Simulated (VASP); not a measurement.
**NbH2: relaxation of cell and atoms with PBEsol**

The system is NbH2.

```
Nb H
1.0
     0.00000    2.25904    2.25904
     2.25904    0.00000    2.25904
     2.25904    2.25904    0.00000
Nb H
1 2
Direct
  0.00000 0.00000 0.00000
  0.25000 0.25000 0.25000
  0.75000 0.75000 0.75000
```

```yaml
Program: VASP 6.6.1
Task: relaxation of cell and atoms
Functional: PBEsol
Potentials_or_basis: VASP PAW PBE potentials, release 64 (Nb_sv, H)
Cutoff: 600 eV
k_mesh: 16 × 16 × 16
Occupations: fermi-dirac, width 0.05 eV
Spin: no spin polarisation
Target_pressure: 7 GPa
Dipole_correction: no
Further_INCAR_settings: ALGO = Normal; EDIFF = 1e-07; IBRION = 2; EDIFFG = -0.002; NSW = 100; ISIF = 3
```

| Item | Value |
| --- | --- |
| Relaxed volume | 7.42 Å³/atom |
| Relaxed cell | a = 3.157 Å, b = 3.157 Å, c = 3.157 Å, α = 60.00°, β = 60.00°, γ = 60.00° |
| Space group after relaxing (to 0.1 Å) | Fm-3m (No. 225) |
| Energy change on relaxing (the run minimises the enthalpy) | +5.4 meV/atom |
| Ionic steps | 3 |
| Pressure after relaxing | 7.0 GPa |
| Band gap on the k mesh | zero (an odd number of electrons rules out a gap without spin polarisation) |

Step by step:
| step | energy change (eV) | largest force (eV/Å) | pressure (GPa) | volume (Å³) |
| --- | --- | --- | --- | --- |
| 1 | 0.0000 | 0.0000 | -0.36 | 23.06 |
| 2 | 0.0353 | 0.0000 | 10.60 | 21.90 |
| 3 | 0.0162 | 0.0000 | 7.00 | 22.25 |

Final structure:
```cif
data_structure
_symmetry_space_group_name_H-M 'P 1'
_symmetry_Int_Tables_number 1
_cell_length_a 3.1569
_cell_length_b 3.1569
_cell_length_c 3.1569
_cell_angle_alpha 60.000
_cell_angle_beta 60.000
_cell_angle_gamma 60.000
_cell_volume 22.25
loop_
_atom_site_label
_atom_site_type_symbol
_atom_site_fract_x
_atom_site_fract_y
_atom_site_fract_z
_atom_site_occupancy
Nb1 Nb 0.00000 0.00000 0.00000 1
H1 H 0.25000 0.25000 0.25000 1
H2 H 0.75000 0.75000 0.75000 1
```

Levels at points of the mesh, in eV from the Fermi level:
| k point | band 6 | band 7 | band 8 | band 9 | band 10 | band 11 |
| --- | --- | --- | --- | --- | --- | --- |
| (0.00, 0.00, 0.00) | -1.49 | -1.49 | -1.49 | -1.18 | 1.38 | 1.38 |
| (0.50, 0.00, 0.00) | -4.92 | -1.34 | -1.34 | 2.90 | 2.90 | 5.09 |
| (0.50, 0.50, 0.00) | -4.97 | -4.71 | 3.09 | 3.16 | 3.16 | 7.42 |

Wall time 91 s on 1 thread of Intel Xeon 8481C, on a shared host, peak memory 0.2 GiB.

Caveat: the cell is relaxed towards a set pressure, so the run minimises the enthalpy, not the energy; the PAW data sets were made with another functional, which shifts forces and pressure a little; an odd number of electrons without spin polarisation forces a metal; a magnetic or distorted state may lie lower.
